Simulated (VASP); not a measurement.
# Rb3Ba (I4/mmm) in VASP: settings compared

The runs below take Rb3Ba through relaxation of cell and atoms, single point, with RPBE, revPBE, PBEsol.

Everything below comes from runs of VASP 6.6.1. Logs are shortened: lines on timing, memory, paths and dates and some standing lists are left out, and cuts for length are marked.

## (1) The cell of the first run

It takes space group I4/mmm (No. 139, tetragonal). Conventional cell: a = 6.743 Å, b = 6.743 Å, c = 14.743 Å, α = 90.00°, β = 90.00°, γ = 90.00°.

## (2) Relaxation of cell and atoms, RPBE

Input file INCAR:

```
SYSTEM = Rb3Ba
PREC     = Accurate       ! precision mode
ENCUT    = 600            ! plane-wave cutoff, eV
EDIFF    = 1E-7           ! SCF threshold, eV
ISMEAR   = -1             ! smearing method
SIGMA    = 0.05           ! smearing width, eV
LREAL    = .False.        ! projectors in reciprocal space
LASPH    = .True.         ! aspherical terms in the spheres
NELM     = 100            ! most SCF steps
ALGO     = Fast           ! electronic algorithm
ISIF     = 3              ! what is computed and relaxed
LWAVE    = .False.        ! write WAVECAR
LCHARG   = .False.        ! write CHGCAR
GGA      = RP             ! functional
IBRION   = 2              ! ionic algorithm
NSW      = 60             ! ionic steps
EDIFFG   = -0.01          ! ionic threshold
```

Input file KPOINTS:

```
regular mesh
0
Gamma
  6 6 6
  0 0 0
```

Input file POSCAR:

```
Rb3Ba
1.0
   -3.3714590000      3.3714590000      7.3713480000
    3.3714590000     -3.3714590000      7.3713480000
    3.3714590000      3.3714590000     -7.3713480000
Ba Rb
1 3
Direct
    0.0000000000      0.0000000000      0.0000000000
    0.5000000000      0.5000000000      0.0000000000
    0.2500000000      0.7500000000      0.5000000000
    0.7500000000      0.2500000000      0.5000000000
```

Potentials or basis: VASP PAW PBE potentials, release 64 (Ba_sv, Rb_sv).

Launch:

```sh
$ cat potpaw_PBE.64/Ba_sv/POTCAR potpaw_PBE.64/Rb_sv/POTCAR > POTCAR
$ mpirun -np 1 vasp_std > vasp.out
```

OUTCAR:

```text
SYSTEM = Rb3Ba
   PREC = Accurate
   ENCUT = 600
   EDIFF = 1E-7
   ISMEAR = -1
   LREAL = .False.
   LASPH = .True.
   NELM = 100
   ISIF = 3
   GGA = RP
   IBRION = 2
   NSW = 60
   EDIFFG = -0.01

 ion  position               nearest neighbor table
   1  0.000  0.000  0.000-   2 4.77   2 4.77   2 4.77   2 4.77   4 5.00   3 5.00   4 5.00   3 5.00
                             4 5.00   4 5.00   3 5.00   3 5.00
   2  0.500  0.500  0.000-   1 4.77   1 4.77   1 4.77   1 4.77   4 5.00   3 5.00   4 5.00   3 5.00
                             3 5.00   3 5.00   4 5.00   4 5.00
   3  0.250  0.750  0.500-   4 4.77   4 4.77   4 4.77   4 4.77   2 5.00   1 5.00   2 5.00   1 5.00
                             1 5.00   1 5.00   2 5.00   2 5.00
   4  0.750  0.250  0.500-   3 4.77   3 4.77   3 4.77   3 4.77   2 5.00   1 5.00   2 5.00   1 5.00
                             2 5.00   2 5.00   1 5.00   1 5.00

  LATTYP: Found a body centered tetragonal cell.
 ALAT       =     6.7429180000
 C/A-ratio  =     2.1863970465

  Lattice vectors:

 A1 = (  -3.3714590000,   3.3714590000,   7.3713480000)
 A2 = (   3.3714590000,  -3.3714590000,   7.3713480000)
 A3 = (   3.3714590000,   3.3714590000,  -7.3713480000)

Analysis of symmetry for initial positions (statically):
=====================================================================
 Subroutine PRICEL returns:
 Original cell was already a primitive cell.

 Routine SETGRP: Setting up the symmetry group for a
 body centered tetragonal supercell.

 Subroutine GETGRP returns: Found 16 space group operations
 (whereof 16 operations were pure point group operations)
 out of a pool of 16 trial point group operations.

The static configuration has the point symmetry D_4h.

Analysis of symmetry for dynamics (positions and initial velocities):
=====================================================================
 Subroutine PRICEL returns:
 Original cell was already a primitive cell.

 Routine SETGRP: Setting up the symmetry group for a
 body centered tetragonal supercell.

 Subroutine GETGRP returns: Found 16 space group operations
 (whereof 16 operations were pure point group operations)
 out of a pool of 16 trial point group operations.

The dynamic configuration has the point symmetry D_4h.

 Subroutine INISYM returns: Found 16 space group operations
 (whereof 16 operations are pure point group operations),
 and found     1 'primitive' translations

----------------------------------------------------------------------------------------

                                     Primitive cell
[... 105 lines left out ...]
   PSTRESS=    0.0 pullay stress
   NELECT =      37.0000    total number of electrons
   NUPDOWN=      -1.0000    fix difference up-down
   EMIN   =  10.00;   EMAX   =-10.00  energy-range for DOS
   EFERMI =   0.00;   METHOD = LEGACY
   ISMEAR =    -1;   SIGMA  =   0.05  broadening in eV -4-tet -1-fermi 0-gaus
   EFERMI_NEDOS =   21; number of points for ismear=-14 and -15
   IALGO  =     68    algorithm
   IMIX   =      4    mixing-type and parameters
     AMIX     =   0.40;   BMIX     =  1.00
     AMIX_MAG =   1.60;   BMIX_MAG =  1.00
  volume/ion in A,a.u.               =      83.79       565.43
  Fermi-wavevector in a.u.,A,eV,Ry     =   0.785346  1.484089  8.391648  0.616769
  Thomas-Fermi vector in A             =   1.889664
   LORBIT       =      0    0 simple, 1 ext, 2 COOP (PROOUT), +10 PAW based schemes
   GGA     = RP    functional components
   LHFCALC =     F    Hartree Fock is set to
   AEXX    =    0.0000 exact exchange contribution
   IVDW    =     0    specifies the selected vdW correction
   LEPSILON=     F    determine dielectric tensor
   LRPA    =     F    only Hartree local field effects (RPA)
 conjugate gradient relaxation of ions
 non-spin polarized calculation
 RMM-DIIS sequential band-by-band and
  energy-cutoff  :      600.00
  volume of cell :      335.15
 maximum number of plane-waves:     11229
   NGX = 35   NGY = 35   NGZ = 35

--------------------------------------- Ionic step        1  -------------------------------------------

 number of electron      37.0000000 magnetization

 Free energy of the ion-electron system (eV)
  ---------------------------------------------------
  ext. energy  EPLUGINS =         0.00000000
  ---------------------------------------------------
  free energy    TOTEN  =        -3.62463982 eV

  energy without entropy =       -3.57365412  energy(sigma->0) =       -3.59914697

------------------------ aborting loop because EDIFF is reached ----------------------------------------

  FORCE on cell =-STRESS in cart. coord.  units (eV):
  Direction    XX          YY          ZZ          XY          YZ          ZX
  --------------------------------------------------------------------------------------
  -------------------------------------------------------------------------------------
  Total        0.7664157      0.7664157      0.6556174      0.0000000     -0.0000000      0.0000000
  in kB        3.6638047      3.6638047      3.1341401      0.0000000     -0.0000000      0.0000000
  external PRESSURE =       3.4872499 kB  Pullay stress =       0.0000000 kB
[... 215 lines left out ...]
--------------------------------------- Ionic step        7  -------------------------------------------

 number of electron      37.0000000 magnetization

 Free energy of the ion-electron system (eV)
  ---------------------------------------------------
  ext. energy  EPLUGINS =         0.00000000
  ---------------------------------------------------
  free energy    TOTEN  =        -3.65848293 eV

  energy without entropy =       -3.60847645  energy(sigma->0) =       -3.63347969

 E-fermi :   0.2108     XC(G=0):  -5.5469

 val. band max:        0.2096297761   @ k =  -0.1667   0.1667   0.1667
 cond. band min:       0.2209522737   @ k =   0.5000   0.1667   0.0000
 fundamental gap:      0.0113224976
 Fermi energy:         0.2107615787

 k-point     1 :       0.0000    0.0000    0.0000
  band No.  band energies     occupation
      1     -30.0351      2.00000
      2     -28.4925      2.00000
      3     -28.4890      2.00000
      4     -28.4271      2.00000
      5     -15.1539      2.00000
      6     -15.1478      2.00000
[... 589 lines left out ...]
     21       0.9026      0.00000
     22       1.0062      0.00000

 [... further k-points ...]

------------------------ aborting loop because EDIFF is reached ----------------------------------------

  FORCE on cell =-STRESS in cart. coord.  units (eV):
  Direction    XX          YY          ZZ          XY          YZ          ZX
  --------------------------------------------------------------------------------------
  -------------------------------------------------------------------------------------
  Total        0.0285026      0.0285026     -0.0362052      0.0000000      0.0000000      0.0000000
  in kB        0.1242907      0.1242907     -0.1578797      0.0000000      0.0000000      0.0000000
  external PRESSURE =       0.0302339 kB  Pullay stress =       0.0000000 kB
[... 19 lines left out ...]
  FREE ENERGIE OF THE ION-ELECTRON SYSTEM (eV)
  ---------------------------------------------------
  free  energy   TOTEN  =        -3.6584829343 eV

  energy  without entropy=       -3.6084764543  energy(sigma->0) =       -3.63347969

 reached required accuracy - stopping structural energy minimisation
```

OSZICAR:

```text
N       E                     dE             d eps       ncg     rms          rms(c)
DAV:   1     0.314282522911E+03    0.31428E+03   -0.15145E+04  1320   0.145E+03
DAV:   2     0.327539835287E+02   -0.28153E+03   -0.27867E+03  1900   0.268E+02
DAV:   3    -0.179909368347E+01   -0.34553E+02   -0.34463E+02  1922   0.957E+01
[... 128 lines left out ...]
RMM:   9    -0.365848240517E+01   -0.34030E-06   -0.31567E-06  1000   0.283E-03    0.187E-04
RMM:  10    -0.365848263823E+01   -0.23305E-06   -0.24484E-06   786   0.193E-03    0.160E-04
RMM:  11    -0.365848277122E+01   -0.13300E-06   -0.13739E-06   755   0.155E-03    0.854E-05
RMM:  12    -0.365848287131E+01   -0.10009E-06   -0.10388E-06   560   0.127E-03    0.434E-05
RMM:  13    -0.365848293426E+01   -0.62951E-07   -0.66172E-07   514   0.109E-03
   7 F= -.36584829E+01 E0= -.36334797E+01  d E =-.355054E-03
```

CONTCAR:

```text
Rb3Ba
   1.00000000000000
    -3.4894822349161507    3.4894822349161507    7.5435137237254395
     3.4894822349161507   -3.4894822349161507    7.5435137237254395
     3.4894822349161507    3.4894822349161507   -7.5435137237254395
  Ba              Rb
     1     3
Direct
     0.0000000000000000    0.0000000000000000    0.0000000000000000
     0.5000000000000000    0.5000000000000000    0.0000000000000000
     0.2500000000000000    0.7500000000000000    0.5000000000000000
     0.7500000000000000    0.2500000000000000    0.5000000000000000

  0.00000000E+00  0.00000000E+00  0.00000000E+00
  0.00000000E+00  0.00000000E+00  0.00000000E+00
  0.00000000E+00  0.00000000E+00  0.00000000E+00
  0.00000000E+00  0.00000000E+00  0.00000000E+00
```

It took 44 min on 1 thread of Intel Xeon 6975P-C (Granite Rapids), shared host; peak memory 0.92 GiB.

Results:

* Free energy: -3.6585 eV
* Relaxed volume: 91.85 Å³/atom
* Relaxed cell: a = 9.014 Å, b = 9.014 Å, c = 9.014 Å, α = 134.45°, β = 134.45°, γ = 66.38°
* Space group after relaxing (to 0.1 Å): I4/mmm (No. 139)
* Energy gained by relaxing: 8.5 meV/atom
* Ionic steps: 7
* Pressure after relaxing: 0.0 GPa
* Band gap on the k mesh: zero (an odd number of electrons rules out a gap without spin polarisation)

The path:
| step | energy change (eV) | largest force (eV/Å) | pressure (GPa) | volume (Å³) |
| --- | --- | --- | --- | --- |
| 1 | 0.0000 | 0.0000 | 0.35 | 335.15 |
| 2 | -0.0164 | 0.0000 | 0.24 | 344.08 |
| 3 | -0.0331 | 0.0000 | -0.03 | 371.79 |
| 4 | -0.0335 | 0.0000 | 0.00 | 368.13 |
| 5 | -0.0335 | 0.0000 | 0.00 | 367.45 |
| 6 | -0.0336 | 0.0000 | 0.00 | 367.44 |
| 7 | -0.0338 | 0.0000 | 0.00 | 367.41 |

Final structure:
```
Ba Rb
1.0
    -3.48948    3.48948    7.54351
     3.48948   -3.48948    7.54351
     3.48948    3.48948   -7.54351
Ba Rb
1 3
Direct
  0.00000 0.00000 0.00000
  0.50000 0.50000 0.00000
  0.25000 0.75000 0.50000
  0.75000 0.25000 0.50000
```

Caveat: the PAW data sets were made with another functional, which shifts forces and pressure a little; spin-orbit coupling is left out, which moves the levels of the heavy elements.

[end of part 1 of 2]
